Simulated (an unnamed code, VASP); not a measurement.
Two plane-wave programs on CdS

```
CELL_PARAMETERS angstrom
4.15000 0.00000 0.00000
-2.07500 3.59401 0.00000
0.00000 0.00000 6.73700
ATOMIC_POSITIONS crystal
Cd 0.66667 0.33333 0.50000
Cd 0.33333 0.66667 0.00000
S 0.66667 0.33333 0.87500
S 0.33333 0.66667 0.37500
```

Alike in both runs: task single point; functional LDA; k mesh 7 × 7 × 4; occupations gaussian, width 0.05 eV; no spin polarisation.

|  | VASP | unnamed code |
| --- | --- | --- |
| version | VASP 6.6.1 | unnamed code |
| potentials or method | VASP PAW LDA potentials, release 64 (Cd, S) | unnamed-code PAW |
| plane-wave cutoff (eV) | 520 | 420 |
| valence electrons in the cell | 36 | 52 |

|  | VASP | unnamed code | unnamed code less VASP |
| --- | --- | --- | --- |
| gap on the k mesh at the Fermi level (eV) | 0.94 | 0.91 | -0.028 |
| least direct gap on the mesh (eV) | 0.94 | 0.91 | -0.028 |
| pressure (GPa) | -2.6 | -3.1 | -0.56 |
| traceless stress, the component that is largest in VASP (GPa) | 0.40 | 0.39 | -0.011 |
| rms of the force components (eV/Å) | 0.037 | 0.035 | -0.0011 |

LDA's correlation is that of Perdew and Zunger in VASP and of Perdew and Wang (1992) in the unnamed code. Atom by atom the forces differ by 0.001 eV/Å (rms over components). VASP's potentials hold 36 valence electrons a cell and the unnamed code's 52, so a difference there can come from the potentials and not from the codes.

Noted on the unnamed code's run: odd divisions of the mesh miss points on the zone boundary, where band edges often lie, so the gap on the mesh can be too wide.

Run times:

|  | VASP | unnamed code |
| --- | --- | --- |
| wall time | not given | 6.3 s |
| run on | 1 core | 2 threads |
| processor | Intel Xeon Platinum 8488C (Sapphire Rapids) | Intel Xeon at 2.5 GHz (Skylake/Cascade Lake) |
| launch command | `mpirun -np 1 vasp_std > vasp.out` | `dft run input.yaml --threads 2 --pin off --max-ram 5632MiB --backend cpu --events-out ev --progress --plain --runs-dir out` |

Each time is that of a single run on a shared host, so it is rough. A run may also have computed things that aren't shown. The unnamed code was a development build.
